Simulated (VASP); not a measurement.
# AlNi (Pm-3m) in VASP: single point with PBEsol

Aim: the single point of AlNi with PBEsol.

Program: VASP 6.6.1. These are calculated values, not measurements. Logs are shortened: lines on timing, memory, paths and dates and some standing lists are left out, and cuts for length are marked.

### Step 1. The cell of the first run

It takes space group Pm-3m (No. 221, cubic). Conventional cell: a = 2.862 Å, b = 2.862 Å, c = 2.862 Å, α = 90.00°, β = 90.00°, γ = 90.00°. Within 3.3 Å of Al (site symmetry m-3m) lie 8 Ni at 2.48 Å and 6 Al at 2.86 Å. Ni (site symmetry m-3m) has 8 Al at 2.48 Å and 6 Ni at 2.86 Å within 3.3 Å.

### Step 2. Single point, PBEsol, collinear spin, ferromagnetic start

POSCAR

```
AlNi
1.0
    2.8616625277      0.0000000000      0.0000000000
    0.0000000000      2.8616625277      0.0000000000
    0.0000000000      0.0000000000      2.8616625277
Al Ni
1 1
Direct
    0.0000000000      0.0000000000      0.0000000000
    0.5000000000      0.5000000000      0.5000000000
```

INCAR.step1

```
SYSTEM = AlNi
PREC = Accurate
ENCUT = 520
EDIFF = 1E-6
ISMEAR = -1
SIGMA = 0.1
LREAL = .FALSE.
LASPH = .TRUE.
NELM = 200
ALGO = Normal
ISIF = 2
LWAVE = .FALSE.
LCHARG = .TRUE.
ISPIN = 2
MAGMOM = 0 1
LMAXMIX = 4
GGA = PS
NBANDS = 18
GGA_COMPAT = .FALSE.
NEDOS = 2001
LORBIT = 11
```

KPOINTS.step1

```
Automatic mesh
0
G
  9 9 9
  0 0 0
```

INCAR.step2

```
SYSTEM = AlNi
PREC = Accurate
ENCUT = 520
EDIFF = 1E-6
ISMEAR = -5
SIGMA = 0.1
LREAL = .FALSE.
LASPH = .TRUE.
NELM = 200
ALGO = Normal
ISIF = 2
LWAVE = .FALSE.
LCHARG = .FALSE.
ISPIN = 2
MAGMOM = 0 1
LORBIT = 11
LMAXMIX = 4
GGA = PS
NEDOS = 2001
ICHARG = 11
GGA_COMPAT = .FALSE.
```

KPOINTS.step2

```
Automatic mesh
0
G
  14 14 14
  0 0 0
```

Potentials or basis: VASP PAW PBE potentials, release 64 (Al, Ni).

On the command line:

```
$ cat potpaw_PBE.64/Al/POTCAR potpaw_PBE.64/Ni/POTCAR > POTCAR
$ cp INCAR.step1 INCAR
$ cp KPOINTS.step1 KPOINTS
$ mpirun -np 1 vasp_std > vasp.out
$ cp INCAR.step2 INCAR
$ cp KPOINTS.step2 KPOINTS
$ mpirun -np 1 vasp_std > vasp.out
```

OUTCAR:

```text
SYSTEM = AlNi
   PREC = Accurate
   ENCUT = 520
   EDIFF = 1E-6
   ISMEAR = -5
   LREAL = .FALSE.
   LASPH = .TRUE.
   NELM = 200
   ISIF = 2
   ISPIN = 2
   LORBIT = 11
   GGA = PS
   ICHARG = 11

 ion  position               nearest neighbor table
   1  0.000  0.000  0.000-   2 2.48   2 2.48   2 2.48   2 2.48   2 2.48   2 2.48   2 2.48   2 2.48

   2  0.500  0.500  0.500-   1 2.48   1 2.48   1 2.48   1 2.48   1 2.48   1 2.48   1 2.48   1 2.48

  LATTYP: Found a simple cubic cell.
 ALAT       =     2.8616625277

  Lattice vectors:

 A1 = (   2.8616625277,   0.0000000000,   0.0000000000)
 A2 = (   0.0000000000,   2.8616625277,   0.0000000000)
 A3 = (   0.0000000000,   0.0000000000,   2.8616625277)

Analysis of symmetry for initial positions (statically):
=====================================================================
 Subroutine PRICEL returns:
 Original cell was already a primitive cell.

 Routine SETGRP: Setting up the symmetry group for a
 simple cubic supercell.

 Subroutine GETGRP returns: Found 48 space group operations
 (whereof 48 operations were pure point group operations)
 out of a pool of 48 trial point group operations.

The static configuration has the point symmetry O_h .

Analysis of symmetry for dynamics (positions and initial velocities):
=====================================================================
 Subroutine PRICEL returns:
 Original cell was already a primitive cell.

 Routine SETGRP: Setting up the symmetry group for a
 simple cubic supercell.

 Subroutine GETGRP returns: Found 48 space group operations
 (whereof 48 operations were pure point group operations)
 out of a pool of 48 trial point group operations.

The dynamic configuration has the point symmetry O_h .

Analysis of structural, dynamic, and magnetic symmetry:
=====================================================================
 Subroutine PRICEL returns:
 Original cell was already a primitive cell.

 Routine SETGRP: Setting up the symmetry group for a
 simple cubic supercell.

 Subroutine GETGRP returns: Found 48 space group operations
 (whereof 48 operations were pure point group operations)
 out of a pool of 48 trial point group operations.

The overall configuration has the point symmetry O_h .

 Subroutine INISYM returns: Found 48 space group operations
 (whereof 48 operations are pure point group operations),
 and found     1 'primitive' translations

----------------------------------------------------------------------------------------

                                     Primitive cell

  volume of cell :      23.4345

  direct lattice vectors                    reciprocal lattice vectors
     2.861662528  0.000000000  0.000000000     0.349447215  0.000000000  0.000000000
     0.000000000  2.861662528  0.000000000     0.000000000  0.349447215  0.000000000
     0.000000000  0.000000000  2.861662528     0.000000000  0.000000000  0.349447215

  length of vectors
     2.861662528  2.861662528  2.861662528     0.349447215  0.349447215  0.349447215

  position of ions in fractional coordinates (direct lattice)
     0.000000000  0.000000000  0.000000000
     0.500000000  0.500000000  0.500000000

  ion indices of the primitive-cell ions
   primitive index   ion index
                 1           1
                 2           2

----------------------------------------------------------------------------------------

 KPOINTS: Automatic mesh

Automatic generation of k-mesh.
 Grid dimensions read from file:
 generate k-points for:   14   14   14

 Generating k-lattice:

  Cartesian coordinates                     Fractional coordinates (reciprocal lattice)
     0.024960515  0.000000000  0.000000000     0.071428571  0.000000000  0.000000000
     0.000000000  0.024960515  0.000000000     0.000000000  0.071428571  0.000000000
     0.000000000  0.000000000  0.024960515     0.000000000  0.000000000  0.071428571

  Length of vectors
     0.024960515  0.024960515  0.024960515

  Shift w.r.t. Gamma in fractional coordinates (k-lattice)
     0.000000000  0.000000000  0.000000000

[... 36 lines left out ...]
   total plane-waves  NPLWV =  13824
   dimension x,y,z NGX =    24 NGY =   24 NGZ =   24
   dimension x,y,z NGXF=    48 NGYF=   48 NGZF=   48
   ions per type =               1   1
   NGX,Y,Z   is equivalent  to a cutoff of  13.94, 13.94, 13.94 a.u.
   NGXF,Y,Z  is equivalent  to a cutoff of  27.89, 27.89, 27.89 a.u.
 SYSTEM =  AlNi
   PREC   = accura    normal or accurate (medium, high low for compatibility)
   ISTART =      0    job   : 0-new  1-cont  2-samecut
   ICHARG =     11    charge: 1-file 2-atom 10-const
   ISPIN  =      2    spin polarized calculation?
   LNONCOLLINEAR =      F non collinear calculations
   LSORBIT =      F    spin-orbit coupling
   LASPH  =      T    aspherical Exc in radial PAW
   ENCUT  =  520.0 eV  38.22 Ry    6.18 a.u.   5.32  5.32  5.32*2*pi/ulx,y,z
   NELM   =    200;   NELMIN=  2; NELMDL=  0     # of ELM steps
   EDIFF  = 0.1E-05   stopping-criterion for ELM
   LREAL  =      F    real-space projection
   EDIFFG = 0.1E-04   stopping-criterion for IOM
   NSW    =      0    number of steps for IOM
   IBRION =     -1    ionic relax: 0-MD 1-quasi-New 2-CG
   NFREE  =      0    steps in history (QN), initial steepest desc. (CG)
   ISIF   =      2    stress and relaxation
   ISYM   =      2    0-nonsym 1-usesym 2-fastsym
   POTIM  = 0.5000    time-step for ionic-motion
   TEBEG  =    0.0;   TEEND  =   0.0 temperature during run
   PSTRESS=    0.0 pullay stress
   NELECT =      13.0000    total number of electrons
   NUPDOWN=      -1.0000    fix difference up-down
   EMIN   =  10.00;   EMAX   =-10.00  energy-range for DOS
   EFERMI =   0.00;   METHOD = LEGACY
   ISMEAR =    -5;   SIGMA  =   0.10  broadening in eV -4-tet -1-fermi 0-gaus
   EFERMI_NEDOS =   21; number of points for ismear=-14 and -15
   IALGO  =     38    algorithm
   IMIX   =      4    mixing-type and parameters
     AMIX     =   0.40;   BMIX     =  1.00
     AMIX_MAG =   1.60;   BMIX_MAG =  1.00
  volume/ion in A,a.u.               =      11.72        79.07
  Fermi-wavevector in a.u.,A,eV,Ry     =   1.345150  2.541966 24.618787  1.809430
  Thomas-Fermi vector in A             =   2.473087
   LORBIT       =     11    0 simple, 1 ext, 2 COOP (PROOUT), +10 PAW based schemes
   GGA     = PS    functional components
   LHFCALC =     F    Hartree Fock is set to
   AEXX    =    0.0000 exact exchange contribution
   IVDW    =     0    specifies the selected vdW correction
   LEPSILON=     F    determine dielectric tensor
   LRPA    =     F    only Hartree local field effects (RPA)
 spin polarized calculation
 Fermi weights with tetrahedron method with Bloechl corrections
  energy-cutoff  :      520.00
  volume of cell :       23.43
 maximum number of plane-waves:       651
 NGX is ok and might be reduce to    24

 number of electron      13.0000010 magnetization       0.0000029

 Free energy of the ion-electron system (eV)
  ---------------------------------------------------
  ext. energy  EPLUGINS =         0.00000000
  ---------------------------------------------------
  free energy    TOTEN  =       -11.58735105 eV

  energy without entropy =      -11.58735105  energy(sigma->0) =      -11.58735105

 E-fermi :  10.1630     XC(G=0): -12.2652

 val. band max:       10.1655675977   @ k =   0.3571   0.2857   0.0714
 cond. band min:      10.1863756724   @ k =   0.5000   0.3571   0.3571
 fundamental gap:      0.0208080747
 Fermi energy:        10.1629912201

 spin component 1

 k-point     1 :       0.0000    0.0000    0.0000
  band No.  band energies     occupation
      1      -1.1137      1.00000
      2       6.8174      1.00000
      3       6.8174      1.00000
      4       8.5666      1.00000
      5       8.5666      1.00000
      6       8.5666      1.00000
      7      15.7484      0.00000
      8      15.7484      0.00000
      9      15.7484      0.00000
     10      18.3738      0.00000
     11      18.3738      0.00000
[... 310 lines left out ...]
  band No.  band energies     occupation
      1       1.9625      1.00000
      2       5.8325      1.00000
      3       7.2150      1.00000
      4       7.7663      1.00000
      5       8.0237      1.00000
      6       8.3697      1.00000
      7      10.0522      0.70917
      8      13.9736      0.00000
      9      18.0788      0.00000
     10      19.4404      0.00000
     11      21.8753      0.00000

 [... further k-points ...]

 spin component 2

 k-point     1 :       0.0000    0.0000    0.0000
  band No.  band energies     occupation
      1      -1.1137      1.00000
      2       6.8174      1.00000
      3       6.8174      1.00000
      4       8.5667      1.00000
      5       8.5667      1.00000
      6       8.5667      1.00000
      7      15.7484      0.00000
      8      15.7484      0.00000
      9      15.7484      0.00000
     10      18.3738      0.00000
     11      18.3738      0.00000
[... 310 lines left out ...]
  band No.  band energies     occupation
      1       1.9625      1.00000
      2       5.8326      1.00000
      3       7.2151      1.00000
      4       7.7664      1.00000
      5       8.0238      1.00000
      6       8.3698      1.00000
      7      10.0523      0.70910
      8      13.9737      0.00000
      9      18.0788      0.00000
     10      19.4405      0.00000
     11      21.8754      0.00000

 [... further k-points ...]

------------------------ aborting loop because EDIFF is reached ----------------------------------------

  FORCE on cell =-STRESS in cart. coord.  units (eV):
  Direction    XX          YY          ZZ          XY          YZ          ZX
  --------------------------------------------------------------------------------------
  -------------------------------------------------------------------------------------
  Total        0.7211484      0.7211484      0.7211484      0.0000000      0.0000000      0.0000000
  in kB       49.3037498     49.3037498     49.3037498      0.0000000      0.0000000      0.0000000
  external PRESSURE =      49.3037498 kB  Pullay stress =       0.0000000 kB

 VOLUME and BASIS-vectors are now :
 -----------------------------------------------------------------------------
  energy-cutoff  :      520.00
  volume of cell :       23.43
      direct lattice vectors                 reciprocal lattice vectors
     2.861662528  0.000000000  0.000000000     0.349447215  0.000000000  0.000000000
     0.000000000  2.861662528  0.000000000     0.000000000  0.349447215  0.000000000
     0.000000000  0.000000000  2.861662528     0.000000000  0.000000000  0.349447215

 POSITION                                       TOTAL-FORCE (eV/Angst)
 -----------------------------------------------------------------------------------
      0.00000      0.00000      0.00000         0.000000      0.000000      0.000000
      1.43083      1.43083      1.43083         0.000000      0.000000      0.000000
 -----------------------------------------------------------------------------------
    total drift:                                0.000000     -0.000000     -0.000000

  FREE ENERGIE OF THE ION-ELECTRON SYSTEM (eV)
  ---------------------------------------------------
  free  energy   TOTEN  =       -11.5873510516 eV

  energy  without entropy=      -11.5873510516  energy(sigma->0) =      -11.58735105

 total charge

# of ion       s       p       d       tot
------------------------------------------
    1        0.384   0.421   0.000   0.805
    2        0.488   0.537   8.493   9.518
--------------------------------------------------
tot          0.872   0.958   8.493  10.323

 magnetization (x)

# of ion       s       p       d       tot
------------------------------------------
    1        0.000   0.000   0.000   0.000
    2        0.000   0.000   0.000   0.000
--------------------------------------------------
tot          0.000   0.000   0.000   0.000
```

Run time: 76 s. Hardware: 1 thread of Intel Xeon 8259CL, shared host; peak memory 0.19 GiB.

What came out:

```yaml
Net_moment: 0.00 μB per cell
Valence_electrons_inside_the_program's_atomic_spheres: Al 0.81; Ni 9.52
```

Levels at points of the mesh, in eV from the Fermi level:
Spin up:
```tsv
k point	band 4	band 5	band 6	band 7	band 8	band 9	band 10	band 11
(0.00, 0.00, 0.00)	-1.60	-1.60	-1.60	5.59	5.59	5.59	8.21	8.21
(0.50, 0.00, 0.00)	-2.32	-2.32	-1.50	-0.67	8.33	10.09	10.09	11.10
(0.50, 0.50, 0.00)	-2.93	-2.15	-2.15	-1.06	1.49	2.59	12.52	15.31
(0.50, 0.50, 0.50)	-1.03	-1.03	1.97	1.97	1.97	3.91	4.56	4.56
```
Spin down:
```csv
k point,band 5,band 6,band 7,band 8,band 9,band 10
"(0.00, 0.00, 0.00)",-1.60,-1.60,5.59,5.59,5.59,8.21
"(0.50, 0.00, 0.00)",-2.32,-1.50,-0.67,8.33,10.09,10.09
"(0.50, 0.50, 0.00)",-2.15,-2.15,-1.06,1.49,2.59,12.52
"(0.50, 0.50, 0.50)",-1.03,1.97,1.97,1.97,3.91,4.56
```

Caveat: the moments typed at the start vanished in this run; the PAW data sets were made with another functional, which shifts forces and pressure a little.
